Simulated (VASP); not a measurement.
# HCl in VASP: further runs

HCl is run at these levels: PBEsol; tasks: relaxation of cell and atoms, single point.

All numbers are computed with VASP 6.6.1; they aren't measurements. Logs are shortened: lines on timing, memory, paths and dates and some standing lists are left out, and cuts for length are marked.

**1. The cell of the first run**

The structure is orthorhombic, space group Imm2 (No. 44). Conventional cell: a = 3.929 Å, b = 3.941 Å, c = 5.256 Å, α = 90.00°, β = 90.00°, γ = 90.00°. H (site symmetry mm2) has 1 Cl at 1.30 Å within 1.7 Å. Within 1.7 Å of Cl (site symmetry mm2) lie 1 H at 1.30 Å.

**2. Relaxation of cell and atoms, PBEsol**

Input file INCAR:

```
SYSTEM = HCl
ALGO     = Normal         ! electronic algorithm
EDIFF    = 1E-6           ! SCF threshold, eV
EDIFFG   = -0.005         ! ionic threshold
ENCUT    = 600            ! plane-wave cutoff, eV
GGA      = PS             ! functional
IBRION   = 2              ! ionic algorithm
ISIF     = 3              ! what is computed and relaxed
ISMEAR   = 0              ! smearing method
LASPH    = .TRUE.         ! aspherical terms in the spheres
LCHARG   = .FALSE.        ! write CHGCAR
LREAL    = .FALSE.        ! projectors in reciprocal space
LWAVE    = .FALSE.        ! write WAVECAR
NELM     = 100            ! most SCF steps
NSW      = 100            ! ionic steps
PREC     = Accurate       ! precision mode
SIGMA    = 0.02           ! smearing width, eV
```

Input file KPOINTS:

```
k-points
0
G
  8 8 8
  0 0 0
```

Input file POSCAR:

```
HCl
1.0
   -1.9644076215      1.9706175725      2.6281560962
    1.9644076215     -1.9706175725      2.6281560962
    1.9644076215      1.9706175725     -2.6281560962
H Cl
1 1
Direct
    0.7104031446      0.7104031446      0.0000000000
    0.9575968554      0.9575968554      0.0000000000
```

Potentials or basis: VASP PAW PBE potentials, release 64 (H, Cl).

Started as:

```bash
cat potpaw_PBE.64/H/POTCAR potpaw_PBE.64/Cl/POTCAR > POTCAR
mpirun -np 1 vasp_std > vasp.out
```

OUTCAR:

```text
SYSTEM = HCl
   EDIFF = 1E-6
   EDIFFG = -0.005
   ENCUT = 600
   GGA = PS
   IBRION = 2
   ISIF = 3
   ISMEAR = 0
   LASPH = .TRUE.
   LREAL = .FALSE.
   NELM = 100
   NSW = 100
   PREC = Accurate

 ion  position               nearest neighbor table
   1  0.710  0.710  0.000-   2 1.30
   2  0.958  0.958  0.000-   1 1.30

  LATTYP: Found a body centered orthorhombic cell.
 ALAT       =     3.9288152430
 B/A-ratio  =     1.0031612334
 C/A-ratio  =     1.3378873445

  Lattice vectors:

 A1 = (  -1.9644076215,   1.9706175725,   2.6281560962)
 A2 = (   1.9644076215,  -1.9706175725,   2.6281560962)
 A3 = (   1.9644076215,   1.9706175725,  -2.6281560962)

Analysis of symmetry for initial positions (statically):
=====================================================================
 Subroutine PRICEL returns:
 Original cell was already a primitive cell.

 Routine SETGRP: Setting up the symmetry group for a
 body centered orthorhombic supercell.

 Subroutine GETGRP returns: Found  4 space group operations
 (whereof  4 operations were pure point group operations)
 out of a pool of  8 trial point group operations.

The static configuration has the point symmetry C_2v.

Analysis of symmetry for dynamics (positions and initial velocities):
=====================================================================
 Subroutine PRICEL returns:
 Original cell was already a primitive cell.

 Routine SETGRP: Setting up the symmetry group for a
 body centered orthorhombic supercell.

 Subroutine GETGRP returns: Found  4 space group operations
 (whereof  4 operations were pure point group operations)
 out of a pool of  8 trial point group operations.

The dynamic configuration has the point symmetry C_2v.

 Subroutine INISYM returns: Found  4 space group operations
 (whereof  4 operations are pure point group operations),
 and found     1 'primitive' translations

----------------------------------------------------------------------------------------

                                     Primitive cell

  volume of cell :      40.6954

  direct lattice vectors                    reciprocal lattice vectors
    -1.964407621  1.970617572  2.628156096     0.000000000  0.253727566  0.190247452
     1.964407621 -1.970617572  2.628156096     0.254529658  0.000000000  0.190247452
     1.964407621  1.970617572 -2.628156096     0.254529658  0.253727566  0.000000000

[... 105 lines left out ...]
  Fermi-wavevector in a.u.,A,eV,Ry     =   0.951897  1.798824 12.328337  0.906107
  Thomas-Fermi vector in A             =   2.080409
   LORBIT       =      0    0 simple, 1 ext, 2 COOP (PROOUT), +10 PAW based schemes
   GGA     = PS    functional components
   LHFCALC =     F    Hartree Fock is set to
   AEXX    =    0.0000 exact exchange contribution
   IVDW    =     0    specifies the selected vdW correction
   LEPSILON=     F    determine dielectric tensor
   LRPA    =     F    only Hartree local field effects (RPA)
 conjugate gradient relaxation of ions
 non-spin polarized calculation
 Gauss-broadening in eV      SIGMA  =   0.02
  energy-cutoff  :      600.00
  volume of cell :       40.70
 maximum number of plane-waves:      1371
   NGX = 15   NGY = 15   NGZ = 15

--------------------------------------- Ionic step        1  -------------------------------------------

 number of electron       8.0000000 magnetization

 Free energy of the ion-electron system (eV)
  ---------------------------------------------------
  ext. energy  EPLUGINS =         0.00000000
  ---------------------------------------------------
  free energy    TOTEN  =        -6.22589664 eV

  energy without entropy =       -6.22589664  energy(sigma->0) =       -6.22589664

------------------------ aborting loop because EDIFF is reached ----------------------------------------

  FORCE on cell =-STRESS in cart. coord.  units (eV):
  Direction    XX          YY          ZZ          XY          YZ          ZX
  --------------------------------------------------------------------------------------
  -------------------------------------------------------------------------------------
  Total       -0.0076003     -0.0137476     -0.1281672      0.0000000      0.0000000      0.0000000
  in kB       -0.2992254     -0.5412442     -5.0459448      0.0000000      0.0000000      0.0000000
  external PRESSURE =      -1.9621381 kB  Pullay stress =       0.0000000 kB
[... 89 lines left out ...]
  FREE ENERGIE OF THE ION-ELECTRON SYSTEM (eV)
  ---------------------------------------------------
  free  energy   TOTEN  =        -6.2260993629 eV

  energy  without entropy=       -6.2260993629  energy(sigma->0) =       -6.22609936

[... ionic steps 4 to 10 ...]

--------------------------------------- Ionic step       11  -------------------------------------------

 number of electron       8.0000000 magnetization

------------------------ aborting loop because EDIFF is reached ----------------------------------------
[... 67 lines left out ...]
--------------------------------------- Ionic step       13  -------------------------------------------

 number of electron       8.0000000 magnetization

 Free energy of the ion-electron system (eV)
  ---------------------------------------------------
  ext. energy  EPLUGINS =         0.00000000
  ---------------------------------------------------
  free energy    TOTEN  =        -6.22619915 eV

  energy without entropy =       -6.22619915  energy(sigma->0) =       -6.22619915

 E-fermi :  -2.3033     XC(G=0):  -7.2589

 val. band max:       -2.4043879652   @ k =   0.0000   0.0000   0.0000
 cond. band min:       2.7011284756   @ k =   0.0000   0.0000   0.0000
 fundamental gap:      5.1055164408
 Fermi energy:        -2.3033116408

 k-point     1 :       0.0000    0.0000    0.0000
  band No.  band energies     occupation
      1     -16.5320      2.00000
      2      -6.0492      2.00000
      3      -2.4072      2.00000
      4      -2.4044      2.00000
      5       2.7011      0.00000
      6       7.9847      0.00000
      7       9.4275      0.00000
      8       9.4418      0.00000
[... 243 lines left out ...]
 k-point    24 :       0.2500    0.3750    0.0000
  band No.  band energies     occupation
      1     -16.1470      2.00000
      2      -6.8686      2.00000
      3      -3.5610      2.00000
      4      -3.0946      2.00000
      5       4.8096      0.00000
      6       7.3370      0.00000
      7       8.7140      0.00000
      8       8.9147      0.00000

 [... further k-points ...]
[... 5 lines left out ...]
  --------------------------------------------------------------------------------------
  -------------------------------------------------------------------------------------
  Total        0.0013659      0.0040292      0.0022558      0.0000000      0.0000000      0.0000000
  in kB        0.0541249      0.1596558      0.0893859      0.0000000      0.0000000      0.0000000
  external PRESSURE =       0.1010555 kB  Pullay stress =       0.0000000 kB
[... 17 lines left out ...]
  FREE ENERGIE OF THE ION-ELECTRON SYSTEM (eV)
  ---------------------------------------------------
  free  energy   TOTEN  =        -6.2261991487 eV

  energy  without entropy=       -6.2261991487  energy(sigma->0) =       -6.22619915

 reached required accuracy - stopping structural energy minimisation
```

CONTCAR:

```text
HCl
   1.00000000000000
    -1.9565698116970909    1.9542877532949148    2.6436400230273480
     1.9565698116970909   -1.9542877532949148    2.6436400230273480
     1.9565698116970909    1.9542877532949148   -2.6436400230273480
  H               Cl
     1     1
Direct
     0.7114715656580771    0.7114715656580771    0.0000000000000000
     0.9565284343419221    0.9565284343419221    0.0000000000000000

  0.00000000E+00  0.00000000E+00  0.00000000E+00
  0.00000000E+00  0.00000000E+00  0.00000000E+00
```

Run time: 74 s. Hardware: 1 thread of Intel Xeon Platinum 8488C (Sapphire Rapids), shared host; peak memory 0.19 GiB.

What came out:

* Free energy: -6.2262 eV
* Relaxed volume: 20.22 Å³/atom
* Relaxed cell: a = 3.826 Å, b = 3.826 Å, c = 3.826 Å, α = 118.48°, β = 118.56°, γ = 92.58°
* Space group after relaxing (to 0.05 Å): I4mm (No. 107)
* Energy gained by relaxing: 0.2 meV/atom
* Ionic steps: 13
* Pressure after relaxing: 0.0 GPa
* Band gap on the k mesh: 5.11 eV, direct

Step by step:
```tsv
step	energy change (eV)	largest force (eV/Å)	pressure (GPa)	volume (Å³)
1	0.0000	0.1082	-0.20	40.70
2	0.0014	0.3050	0.55	40.55
3	-0.0002	0.0031	-0.01	40.66
4	-0.0002	0.0007	-0.01	40.66
5	-0.0002	0.0004	0.00	40.65
6	-0.0002	0.0004	0.00	40.63
7	-0.0003	0.0017	0.01	40.59
8	-0.0003	0.0036	0.01	40.51
9	-0.0003	0.0053	0.02	40.47
10	-0.0003	0.0074	0.03	40.39
11	-0.0003	0.0062	0.02	40.43
12	-0.0001	0.1035	-0.18	40.48
13	-0.0003	0.0015	0.01	40.43
```

Final structure:
```
H Cl
1.0
    -1.95657    1.95429    2.64364
     1.95657   -1.95429    2.64364
     1.95657    1.95429   -2.64364
H Cl
1 1
Direct
  0.71147 0.71147 0.00000
  0.95653 0.95653 0.00000
```

Caveat: the PAW data sets were made with another functional, which shifts forces and pressure a little. As with any semilocal functional, this PBEsol gap is likely too small.

**3. Single point, PBEsol**

This run uses another cell than the first one, of 13.45 Å³/atom, 0.661 times its volume.

Input file INCAR:

```
SYSTEM = HCl
PREC = Accurate ; ENCUT = 520
EDIFF = 1E-7 ; ISMEAR = 0
SIGMA = 0.01 ; LREAL = .False.
LASPH = .True. ; NELM = 100
ALGO = Normal ; ISIF = 2
LWAVE = .False. ; LCHARG = .False.
GGA = PS ; NBANDS = 11
```

Input file KPOINTS:

```
regular mesh
0
Gamma
  8 8 8
  0 0 0
```

Input file POSCAR:

```
HCl
1.0
   -1.6878811098      1.6878811049      2.3605568108
    1.6878811098     -1.6878811049      2.3605568108
    1.6878811098      1.6878811049     -2.3605568108
H Cl
1 1
Direct
    0.6957584325      0.6957584325      0.0000000000
    0.9722415675      0.9722415675      0.0000000000
```

Potentials or basis: VASP PAW PBE potentials, release 64 (H, Cl).

Started as:

```bash
cat potpaw_PBE.64/H/POTCAR potpaw_PBE.64/Cl/POTCAR > POTCAR
mpirun -np 1 vasp_std > vasp.out
```

Wall time 11 s (1 thread of Intel Xeon Platinum 8488C (Sapphire Rapids), shared host); peak memory 0.15 GiB.

The run converged. Its results:

- Free energy: -6.0702 eV
- Pressure: 5.7 GPa
- Largest force: 0.099 eV/Å
- Band gap on the k mesh: 3.77 eV, indirect (least direct gap 5.11 eV)

Forces in eV/Å, atoms in the order of the input:
```
H    0.000  0.000  0.099
Cl   0.000  0.000 -0.099
```

Stress tensor (GPa, compression positive):
```
5.91 0.00 0.00
0.00 5.91 0.00
0.00 0.00 5.18
```

Levels at points of the mesh, in eV from the valence-band top:
```tsv
k point	band 1	band 2	band 3	band 4	band 5	band 6	band 7	band 8	band 9
(0.00, 0.00, 0.00)	-15.70	-3.50	0.00	0.00	5.11	11.39	11.78	11.78	13.18
(0.50, 0.00, 0.00)	-14.63	-6.03	-1.75	-0.51	6.77	8.82	11.55	12.57	16.93
(0.50, 0.50, 0.00)	-14.38	-4.82	-3.62	-1.21	4.50	7.91	14.58	15.78	18.81
(0.50, 0.50, 0.50)	-14.11	-6.75	-1.47	-1.47	3.77	8.70	15.14	18.65	18.65
```

Caveat: the PAW data sets were made with another functional, which shifts forces and pressure a little.

**4. Relaxation of cell and atoms, PBEsol, target pressure 6 GPa, at which the enthalpy is minimised**

Input file INCAR:

```
ALGO = Normal
EDIFF = 1E-6
EDIFFG = -0.001
ENCUT = 600
GGA = PS
IBRION = 2
ISIF = 3
ISMEAR = 0
LASPH = True
LCHARG = False
LREAL = False
LWAVE = False
NELM = 100
NSW = 80
PREC = Accurate
PSTRESS = 60.0
SIGMA = 0.01
```

Input file KPOINTS:

```
k-points
0
Gamma
  8 8 8
```

Input file POSCAR:

```
HCl
1.0
   -1.9575706260      1.9575529748      2.6499762601
    1.9575706260     -1.9575529748      2.6499762601
    1.9575706260      1.9575529748     -2.6499762601
H Cl
1 1
Direct
    0.7114147217      0.7114147217      0.0000000000
    0.9565852783      0.9565852783      0.0000000000
```

Started as:

```bash
cat potpaw_PBE.64/H/POTCAR potpaw_PBE.64/Cl/POTCAR > POTCAR
mpirun -np 1 vasp_std > vasp.out
```

It took 5.2 min on 1 thread of Intel Xeon Platinum 8488C (Sapphire Rapids), shared host; peak memory 0.22 GiB.

Results (log left out):

```
Free energy                                            : -6.0728 eV
Relaxed volume                                         : 13.46 Å³/atom
Relaxed cell                                           : a = 3.358 Å, b = 3.358 Å, c = 3.358 Å, α = 119.63°, β = 119.63°, γ = 90.64°
Space group after relaxing (to 0.05 Å)                 : I4mm (No. 107)
Energy change on relaxing (the enthalpy is what falls) : +76.6 meV/atom
Ionic steps                                            : 49
Pressure after relaxing                                : 6.0 GPa
Band gap on the k mesh                                 : 3.80 eV, indirect (least direct gap 5.14 eV)
```

Step by step:
```tsv
step	energy change (eV)	largest force (eV/Å)	pressure (GPa)	volume (Å³)
1	0.0000	0.1057	-0.19	40.62
3	0.0770	2.1945	4.84	35.74
5	0.0778	1.5711	5.39	31.81
7	0.1485	0.2174	6.35	27.07
9	0.1421	0.0592	5.76	27.23
11	0.1474	0.0318	5.83	27.08
13	0.1538	0.0002	6.01	26.90
15	0.1552	0.0385	6.17	26.87
17	0.1554	0.0352	6.17	26.86
19	0.1564	0.0195	6.18	26.83
21	0.1571	0.0097	6.14	26.81
23	0.1558	0.0183	6.04	26.84
25	0.1536	0.0149	5.97	26.90
27	0.1537	0.0041	6.03	26.90
29	0.1536	0.0030	6.05	26.90
31	0.1528	0.0043	6.01	26.93
33	0.1522	0.0055	5.98	26.94
35	0.1524	0.0085	5.95	26.94
37	0.1526	0.0023	5.98	26.93
39	0.1533	0.0007	6.01	26.91
41	0.1533	0.0003	6.02	26.91
43	0.1528	0.0119	5.96	26.92
45	0.1531	0.0043	5.98	26.92
47	0.1531	0.0025	5.99	26.92
49	0.1532	0.0009	6.01	26.92
```

Final structure:
```
H Cl
1.0
    -1.68817    1.68817    2.36104
     1.68817   -1.68817    2.36104
     1.68817    1.68817   -2.36104
H Cl
1 1
Direct
  0.69623 0.69623 0.00000
  0.97177 0.97177 0.00000
```

Levels at points of the mesh, in eV from the valence-band top:
```csv
k point,band 1,band 2,band 3,band 4,band 5,band 6,band 7,band 8
"(0.00, 0.00, 0.00)",-15.71,-3.52,0.00,0.00,5.14,11.38,11.78,11.78
"(0.50, 0.00, 0.00)",-14.64,-6.03,-1.76,-0.50,6.80,8.83,11.56,12.57
"(0.00, 0.50, 0.50)",-14.64,-6.03,-1.76,-0.50,6.80,8.83,11.56,12.57
"(0.00, 0.50, 0.00)",-14.64,-6.03,-1.76,-0.50,6.80,8.83,11.56,12.57
"(0.50, 0.50, 0.00)",-14.39,-4.83,-3.62,-1.20,4.53,7.91,14.58,15.78
"(0.50, 0.50, 0.50)",-14.13,-6.75,-1.47,-1.47,3.80,8.71,15.14,18.65
```

Caveat: the cell is relaxed towards a set pressure, so the enthalpy falls and the energy may rise; the volume moved by over 15 % at a fixed basis, so the end points are rough; the PAW data sets were made with another functional, which shifts forces and pressure a little. PBEsol gaps usually lie below the measured ones, often by a third to a half.

**5. The runs side by side**

| task | cell | cutoff (eV) | smearing | gap on the mesh (eV) | pressure (GPa) |
| --- | --- | --- | --- | --- | --- |
| relaxation of cell and atoms | relaxed from a = 3.827 Å, angles 118.2, 118.0, 93.3°, 2 atoms | 600 | gaussian 0.02 eV | 5.11 | 0.0 |
| single point | a = 3.357 Å, angles 119.6, 119.6, 90.6°, 2 atoms | 520 | gaussian 0.01 eV | 3.77 | 5.7 |
| relaxation of cell and atoms | relaxed to 6 GPa from a = 3.832 Å, angles 118.6, 118.6, 92.5°, 2 atoms | 600 | gaussian 0.01 eV | 3.80 | 6.0 |

Alike in all rows: level PBEsol; potentials or basis VASP PAW PBE potentials, release 64 (H, Cl); no spin polarisation; k mesh 8 × 8 × 8.

Caveats: the PAW data sets were made with another functional, which shifts forces and pressure a little; the cell is relaxed towards a set pressure, so the enthalpy falls and the energy may rise (some runs); the volume moved by over 15 % at a fixed basis, so the end points are rough (some runs).

Absolute energies hang on the potentials; compare differences alone.
